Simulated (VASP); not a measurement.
# MoPd (P-6m2) in VASP: single point with LDA

Aim: the single point of MoPd with LDA.

All numbers are computed with VASP 6.6.1; they aren't measurements. Logs are shortened: lines on timing, memory, paths and dates and some standing lists are left out, and cuts for length are marked.

### 1 The cell of the first run

It takes space group P-6m2 (No. 187, hexagonal). The conventional cell has a = 2.728 Å, b = 2.728 Å, c = 4.476 Å, α = 90.00°, β = 90.00°, γ = 120.00°. Within 3.6 Å of Mo (site symmetry -6m2) lie 6 Mo at 2.73 Å and 6 Pd at 2.74 Å. Pd (site symmetry -6m2) has 6 Pd at 2.73 Å and 6 Mo at 2.74 Å within 3.6 Å.

### 2 Single point, LDA

The input, INCAR:

```
PREC     = Accurate       # precision mode
ENCUT    = 500            # plane-wave cutoff, eV
EDIFF    = 1E-6           # SCF threshold, eV
ISMEAR   = 1              # smearing method
SIGMA    = 0.1            # smearing width, eV
LREAL    = F              # projectors in reciprocal space
LASPH    = T              # aspherical terms in the spheres
NELM     = 120            # most SCF steps
ALGO     = Normal         # electronic algorithm
ISIF     = 2              # what is computed and relaxed
LWAVE    = F              # write WAVECAR
LCHARG   = F              # write CHGCAR
GGA      = CA             # functional
NBANDS   = 19             # bands
GGA_COMPAT= F
```

The input, KPOINTS:

```
Automatic mesh
0
Gamma
  9 9 5
```

The input, POSCAR:

```
MoPd
1.0
    2.7283196222      0.0000000000      0.0000000000
   -1.3641598111      2.3627941025      0.0000000000
    0.0000000000      0.0000000000      4.4761787747
Mo Pd
1 1
Direct
    0.6666666667      0.3333333333      0.5000000000
    0.3333333333      0.6666666667      0.0000000000
```

Potentials or basis: VASP PAW LDA potentials, release 64 (Mo_sv, Pd).

Command:

```console
cat potpaw_LDA.64/Mo_sv/POTCAR potpaw_LDA.64/Pd/POTCAR > POTCAR
mpirun -np 1 vasp_std > vasp.out
```

OUTCAR:

```text
PREC = Accurate
   ENCUT = 500
   EDIFF = 1E-6
   ISMEAR = 1
   LREAL = F
   LASPH = T
   NELM = 120
   ISIF = 2
   GGA = CA

 ion  position               nearest neighbor table
   1  0.667  0.333  0.500-   2 2.74   2 2.74   2 2.74   2 2.74   2 2.74   2 2.74
   2  0.333  0.667  0.000-   1 2.74   1 2.74   1 2.74   1 2.74   1 2.74   1 2.74

  LATTYP: Found a hexagonal cell.
 ALAT       =     2.7283196222
 C/A-ratio  =     1.6406357739

  Lattice vectors:

 A1 = (   2.7283196222,   0.0000000000,   0.0000000000)
 A2 = (  -1.3641598111,   2.3627941025,   0.0000000000)
 A3 = (   0.0000000000,   0.0000000000,   4.4761787747)

Analysis of symmetry for initial positions (statically):
=====================================================================
 Subroutine PRICEL returns:
 Original cell was already a primitive cell.

 Routine SETGRP: Setting up the symmetry group for a
 hexagonal supercell.

 Subroutine GETGRP returns: Found 12 space group operations
 (whereof 12 operations were pure point group operations)
 out of a pool of 24 trial point group operations.

The static configuration has the point symmetry D_3h.

Analysis of symmetry for dynamics (positions and initial velocities):
=====================================================================
 Subroutine PRICEL returns:
 Original cell was already a primitive cell.

 Routine SETGRP: Setting up the symmetry group for a
 hexagonal supercell.

 Subroutine GETGRP returns: Found 12 space group operations
 (whereof 12 operations were pure point group operations)
 out of a pool of 24 trial point group operations.

The dynamic configuration has the point symmetry D_3h.

 Subroutine INISYM returns: Found 12 space group operations
 (whereof 12 operations are pure point group operations),
 and found     1 'primitive' translations

----------------------------------------------------------------------------------------

                                     Primitive cell

  volume of cell :      28.8555

  direct lattice vectors                    reciprocal lattice vectors
     2.728319622  0.000000000  0.000000000     0.366525971  0.211613868  0.000000000
    -1.364159811  2.362794103  0.000000000     0.000000000  0.423227737  0.000000000
     0.000000000  0.000000000  4.476178775     0.000000000  0.000000000  0.223404839

  length of vectors
     2.728319622  2.728319622  4.476178775     0.423227737  0.423227737  0.223404839

  position of ions in fractional coordinates (direct lattice)
     0.666666667  0.333333333  0.500000000
     0.333333333  0.666666667  0.000000000

  ion indices of the primitive-cell ions
   primitive index   ion index
                 1           1
                 2           2

----------------------------------------------------------------------------------------

 KPOINTS: Automatic mesh

Automatic generation of k-mesh.
 Grid dimensions read from file:
 generate k-points for:    9    9    5

 Generating k-lattice:

  Cartesian coordinates                     Fractional coordinates (reciprocal lattice)
     0.040725108  0.023512652  0.000000000     0.111111111 -0.000000000  0.000000000
     0.000000000  0.047025304  0.000000000     0.000000000  0.111111111  0.000000000
     0.000000000  0.000000000  0.044680968     0.000000000  0.000000000  0.200000000

  Length of vectors
     0.047025304  0.047025304  0.044680968

  Shift w.r.t. Gamma in fractional coordinates (k-lattice)
     0.000000000  0.000000000  0.000000000

 Subroutine IBZKPT returns following result:
 ===========================================

 Found     36 irreducible k-points:

 Following reciprocal coordinates:
            Coordinates               Weight
  0.000000  0.000000  0.000000      1.000000
  0.111111  0.000000  0.000000      6.000000
  0.222222  0.000000  0.000000      6.000000
  0.333333  0.000000  0.000000      6.000000
  0.444444  0.000000  0.000000      6.000000
  0.111111  0.111111  0.000000      6.000000
[... 16 lines left out ...]
  0.333333  0.222222  0.200000     24.000000
  0.333333  0.333333  0.200000      4.000000
 [... further k-points ...]
   k-points           NKPTS =     36   k-points in BZ     NKDIM =     36   number of bands    NBANDS=     19
   number of dos      NEDOS =    301   number of ions     NIONS =      2
   total plane-waves  NPLWV =  14400
   dimension x,y,z NGX =    20 NGY =   20 NGZ =   36
   dimension x,y,z NGXF=    40 NGYF=   40 NGZF=   72
   ions per type =               1   1
   NGX,Y,Z   is equivalent  to a cutoff of  12.19, 12.19, 13.37 a.u.
   NGXF,Y,Z  is equivalent  to a cutoff of  24.37, 24.37, 26.74 a.u.
 SYSTEM =  unknown system
   PREC   = accura    normal or accurate (medium, high low for compatibility)
   ISTART =      0    job   : 0-new  1-cont  2-samecut
   ICHARG =      2    charge: 1-file 2-atom 10-const
   ISPIN  =      1    spin polarized calculation?
   LNONCOLLINEAR =      F non collinear calculations
   LSORBIT =      F    spin-orbit coupling
   LASPH  =      T    aspherical Exc in radial PAW
   ENCUT  =  500.0 eV  36.75 Ry    6.06 a.u.   4.97  4.97  8.16*2*pi/ulx,y,z
   NELM   =    120;   NELMIN=  2; NELMDL= -5     # of ELM steps
   EDIFF  = 0.1E-05   stopping-criterion for ELM
   LREAL  =      F    real-space projection
   EDIFFG = 0.1E-04   stopping-criterion for IOM
   NSW    =      0    number of steps for IOM
   IBRION =     -1    ionic relax: 0-MD 1-quasi-New 2-CG
   NFREE  =      0    steps in history (QN), initial steepest desc. (CG)
   ISIF   =      2    stress and relaxation
   ISYM   =      2    0-nonsym 1-usesym 2-fastsym
   POTIM  = 0.5000    time-step for ionic-motion
   TEBEG  =    0.0;   TEEND  =   0.0 temperature during run
   PSTRESS=    0.0 pullay stress
   NELECT =      24.0000    total number of electrons
   NUPDOWN=      -1.0000    fix difference up-down
   EMIN   =  10.00;   EMAX   =-10.00  energy-range for DOS
   EFERMI =   0.00;   METHOD = LEGACY
   ISMEAR =     1;   SIGMA  =   0.10  broadening in eV -4-tet -1-fermi 0-gaus
   EFERMI_NEDOS =   21; number of points for ismear=-14 and -15
   IALGO  =     38    algorithm
   IMIX   =      4    mixing-type and parameters
     AMIX     =   0.40;   BMIX     =  1.00
     AMIX_MAG =   1.60;   BMIX_MAG =  1.00
  volume/ion in A,a.u.               =      14.43        97.36
  Fermi-wavevector in a.u.,A,eV,Ry     =   1.539580  2.909385 32.249999  2.370308
  Thomas-Fermi vector in A             =   2.645788
   LORBIT       =      0    0 simple, 1 ext, 2 COOP (PROOUT), +10 PAW based schemes
   GGA     = CA    functional components
   LHFCALC =     F    Hartree Fock is set to
   AEXX    =    0.0000 exact exchange contribution
   IVDW    =     0    specifies the selected vdW correction
   LEPSILON=     F    determine dielectric tensor
   LRPA    =     F    only Hartree local field effects (RPA)
 non-spin polarized calculation
 Methfessel and Paxton  Order N= 1 SIGMA  =   0.10
  energy-cutoff  :      500.00
  volume of cell :       28.86
 maximum number of plane-waves:       762
 NGX is ok and might be reduce to    20

 number of electron      23.9999999 magnetization

 Free energy of the ion-electron system (eV)
  ---------------------------------------------------
  ext. energy  EPLUGINS =         0.00000000
  ---------------------------------------------------
  free energy    TOTEN  =       -18.61874595 eV

  energy without entropy =      -18.61885973  energy(sigma->0) =      -18.61878388

 E-fermi :  12.1009     XC(G=0): -13.8704

 val. band max:       12.0926980467   @ k =   0.2222   0.2222   0.0000
 cond. band min:      12.1161121050   @ k =   0.1111   0.0000   0.2000
 fundamental gap:      0.0234140582
 Fermi energy:        12.1008942944

 k-point     1 :       0.0000    0.0000    0.0000
  band No.  band energies     occupation
      1     -48.4983      2.00000
      2     -22.8651      2.00000
      3     -21.9596      2.00000
      4     -21.9596      2.00000
      5       4.3703      2.00000
      6       6.1672      2.00000
[... 11 lines left out ...]
     18      26.3168      0.00000
     19      28.6354      0.00000

 k-point     2 :       0.1111    0.0000    0.0000
  band No.  band energies     occupation
      1     -48.4716      2.00000
      2     -22.8410      2.00000
      3     -22.1325      2.00000
      4     -21.9984      2.00000
      5       4.8026      2.00000
      6       6.4734      2.00000
[... 11 lines left out ...]
     18      27.2427      0.00000
     19      29.1908      0.00000

 k-point     3 :       0.2222    0.0000    0.0000
  band No.  band energies     occupation
      1     -48.4033      2.00000
      2     -22.7794      2.00000
      3     -22.5572      2.00000
      4     -22.0954      2.00000
      5       5.8669      2.00000
      6       6.9525      2.00000
[... 11 lines left out ...]
     18      26.5463      0.00000
     19      28.6447      0.00000

 k-point     4 :       0.3333    0.0000    0.0000
  band No.  band energies     occupation
      1     -48.3246      2.00000
      2     -23.0200      2.00000
      3     -22.7084      2.00000
      4     -22.2038      2.00000
      5       6.4535      2.00000
      6       7.0136      2.00000
[... 11 lines left out ...]
     18      23.0929      0.00000
     19      26.9500      0.00000

 k-point     5 :       0.4444    0.0000    0.0000
  band No.  band energies     occupation
      1     -48.2725      2.00000
      2     -23.3119      2.00000
      3     -22.6616      2.00000
      4     -22.2734      2.00000
      5       6.2301      2.00000
      6       6.7478      2.00000
[... 11 lines left out ...]
     18      22.4333      0.00000
     19      25.1732      0.00000
[... 334 lines left out ...]
      2     -23.2983      2.00000
      3     -22.6477      2.00000
      4     -22.3928      2.00000
      5       6.2927      2.00000
      6       6.6835      2.00000
[... 11 lines left out ...]
     18      23.5793      0.00000
     19      24.4355      0.00000

 k-point    22 :       0.2222    0.2222    0.2000
  band No.  band energies     occupation
      1     -48.2897      2.00000
      2     -23.0390      2.00000
      3     -22.6769      2.00000
      4     -22.4473      2.00000
      5       7.0095      2.00000
      6       7.3924      2.00000
[... 11 lines left out ...]
     18      23.5680      0.00000
     19      25.3653      0.00000

 k-point    23 :       0.3333    0.2222    0.2000
  band No.  band energies     occupation
      1     -48.2498      2.00000
      2     -23.1426      2.00000
      3     -22.6394      2.00000
      4     -22.6311      2.00000
      5       6.7560      2.00000
      6       7.4104      2.00000
[... 11 lines left out ...]
     18      22.9898      0.00000
     19      25.0590      0.00000

 k-point    24 :       0.3333    0.3333    0.2000
  band No.  band energies     occupation
      1     -48.2360      2.00000
      2     -22.9453      2.00000
      3     -22.9353      2.00000
      4     -22.6262      2.00000
      5       6.9835      2.00000
      6       7.5769      2.00000
[... 11 lines left out ...]
     18      24.5686      0.00000
     19      25.4757      0.00000

 [... further k-points ...]

------------------------ aborting loop because EDIFF is reached ----------------------------------------

  FORCE on cell =-STRESS in cart. coord.  units (eV):
  Direction    XX          YY          ZZ          XY          YZ          ZX
  --------------------------------------------------------------------------------------
  -------------------------------------------------------------------------------------
  Total        0.1186421      0.1186421      0.1947492      0.0000000     -0.0000000      0.0000000
  in kB        6.5875032      6.5875032     10.8132878      0.0000000     -0.0000000      0.0000000
  external PRESSURE =       7.9960981 kB  Pullay stress =       0.0000000 kB

 VOLUME and BASIS-vectors are now :
 -----------------------------------------------------------------------------
  energy-cutoff  :      500.00
  volume of cell :       28.86
      direct lattice vectors                 reciprocal lattice vectors
     2.728319622  0.000000000  0.000000000     0.366525971  0.211613868  0.000000000
    -1.364159811  2.362794103  0.000000000     0.000000000  0.423227737  0.000000000
     0.000000000  0.000000000  4.476178775     0.000000000  0.000000000  0.223404839

 POSITION                                       TOTAL-FORCE (eV/Angst)
 -----------------------------------------------------------------------------------
      1.36416      0.78760      2.23809         0.000000     -0.000000      0.000000
     -0.00000      1.57520      0.00000        -0.000000      0.000000      0.000000
 -----------------------------------------------------------------------------------
    total drift:                               -0.000000      0.000000      0.000000

  FREE ENERGIE OF THE ION-ELECTRON SYSTEM (eV)
  ---------------------------------------------------
  free  energy   TOTEN  =       -18.6187459487 eV

  energy  without entropy=      -18.6188597303  energy(sigma->0) =      -18.61878388
```

Wall time 21 s (1 thread of Intel Xeon 8481C, shared host); peak memory 0.14 GiB.

What came out:

| Item | Value |
| --- | --- |
| Free energy | -18.6187 eV |
| Pressure | 0.8 GPa |
| Band gap on the k mesh | zero (bands 12 and 13 overlap by 2.03 eV) |

Levels at points of the mesh, in eV from the Fermi level:
```tsv
k point	band 9	band 10	band 11	band 12	band 13	band 14	band 15	band 16
(0.00, 0.00, 0.00)	-2.59	-2.24	-2.24	-0.56	-0.56	0.87	2.56	2.56
```

The gap in the log of VASP goes by the Fermi energy; the results here count the filled bands.